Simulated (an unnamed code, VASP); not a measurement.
**Mg: VASP beside the unnamed code**

The input INCAR:

```
  ALGO = Normal
  EDIFF = 1E-6
  ENCUT = 520
  GGA = PE
  GGA_COMPAT = F
  ISIF = 2
  ISMEAR = 0
  LASPH = T
  LCHARG = F
  LREAL = F
  LWAVE = F
  NBANDS = 7
  NELM = 120
  PREC = Accurate
  SIGMA = 0.1
```

KPOINTS

```
k-points
0
Gamma
  6 6 6
```

The input POSCAR:

```
Mg
1.0
    5.4547994700      0.0000000000      0.0000000000
    0.0000000000      5.4547994700      0.0000000000
    0.0000000000      0.0000000000      5.4547994700
Mg
1
Direct
    0.5000000000      0.5000000000      0.5000000000
```

Input for the unnamed code:

```yaml
crystal:
  lattice:
    - [5.45479947, 0.0, 0.0]
    - [0.0, 5.45479947, 0.0]
    - [0.0, 0.0, 5.45479947]
  atoms:
    - { symbol: Mg, position: [0.5, 0.5, 0.5] }
basis:
  ecutwfc: 420
  fft_grid_basis: typed
kpoints:
  mp_grid: { grid: [6, 6, 6] }
hamiltonian:
  xc: pbe
scf:
  occupations: { method: gaussian, width: 0.1 }
output:
  forces: true
  stress: true
  eigenvalues: true
  bader: true
  write_density: true
  volumetric_format: npy
```

Alike in both runs: task single point; functional PBE; k mesh 6 × 6 × 6; occupations gaussian, width 0.1 eV; no spin polarisation.

|  | VASP | unnamed code |
| --- | --- | --- |
| version | VASP 6.6.1 | unnamed code |
| potentials or method | VASP PAW PBE potentials, release 64 (Mg), cutoff 520 eV | scalar-relativistic, plane waves, PAW |
| valence electrons in the cell | 2 | 10 |

|  | VASP | unnamed code | unnamed code less VASP |
| --- | --- | --- | --- |
| gap on the k mesh at the Fermi level (eV) | 1.71 | 1.71 | 0.000 |

VASP's potentials hold 2 valence electrons a cell and the unnamed code's 10, so a difference there can come from the potentials and not from the codes.

How long it took:

- unnamed code: 3.1 s of wall time on 2 threads of an Arm Neoverse N1, started by `dft run input.yaml --threads 2 --pin off --max-ram 4096MiB --backend cpu --events-out ev --progress --plain --runs-dir out`.

Each run was timed once on a host shared with other jobs, which can slow it. A run may also have computed things that aren't shown. The unnamed code was a development build. These times show the scale of the cost.
